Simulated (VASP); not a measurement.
Runs of VASP 6.6.1 on C. The structure is that of space group Fmmm (No. 69), or close to it. The cells are those of the table. 

| cell | pressure (GPa) | largest force (eV/Å) |
| --- | --- | --- |
| a = 2.456, b = 2.456, c = 7.173 Å, angles 90.0, 90.0, 120.0°, 4 atoms | (a) | 0.04 |
| a = 2.476, b = 2.476, c = 7.233 Å, angles 90.0, 90.0, 120.0°, 4 atoms | (b) | 0.04 |
| a = 2.393, b = 2.393, c = 6.989 Å, angles 90.0, 90.0, 120.0°, 4 atoms | 24.6 | 0.05 |
| a = 2.435, b = 2.435, c = 7.113 Å, angles 90.0, 90.0, 120.0°, 4 atoms | 7.6 | 0.04 |
| a = 2.371, b = 2.371, c = 6.926 Å, angles 90.0, 90.0, 120.0°, 4 atoms | 34.6 | 0.05 |
| a = 2.516, b = 2.516, c = 7.348 Å, angles 90.0, 90.0, 120.0°, 4 atoms | -16.6 | 0.04 |
| a = 2.496, b = 2.496, c = 7.291 Å, angles 90.0, 90.0, 120.0°, 4 atoms | -11.5 | 0.04 |
| a = 2.535, b = 2.535, c = 7.405 Å, angles 90.0, 90.0, 120.0°, 4 atoms | (c) | 0.03 |
| a = 2.414, b = 2.414, c = 7.052 Å, angles 90.0, 90.0, 120.0°, 4 atoms | 15.6 | 0.05 |

Alike in all rows: task single point; level r2SCAN; potentials or basis VASP PAW PBE potentials, release 64 (C); no spin polarisation; k mesh 11 × 11 × 4; cutoff (eV) 520; smearing methfessel-paxton 0.1 eV.

Problem. Estimate the missing entries.

Solution. (a) 0.5; (b) -5.8; (c) -21.2.

Caveats: the PAW data sets were made with another functional, which shifts forces and pressure a little; the stress differs along the axes, from -9 to -0 GPa (at least some runs); the stress differs along the axes, from 0 to 37 GPa (at least some runs); the stress differs along the axes, from -0 to 12 GPa (at least some runs); the stress differs along the axes, from 0 to 52 GPa (at least some runs); the stress differs along the axes, from -25 to -0 GPa (at least some runs); the stress differs along the axes, from -17 to -0 GPa (at least some runs).

Time and hardware: 9 timed runs behind this (r2SCAN single point; inputs of 4 atoms) took 77 s to 2 min of wall time each (median 88 s), on one MPI rank of Intel Xeon 6975P-C (Granite Rapids). Launch command: `mpirun -np 1 vasp_std > vasp.out`. The hosts were shared with other jobs, which can slow a run.
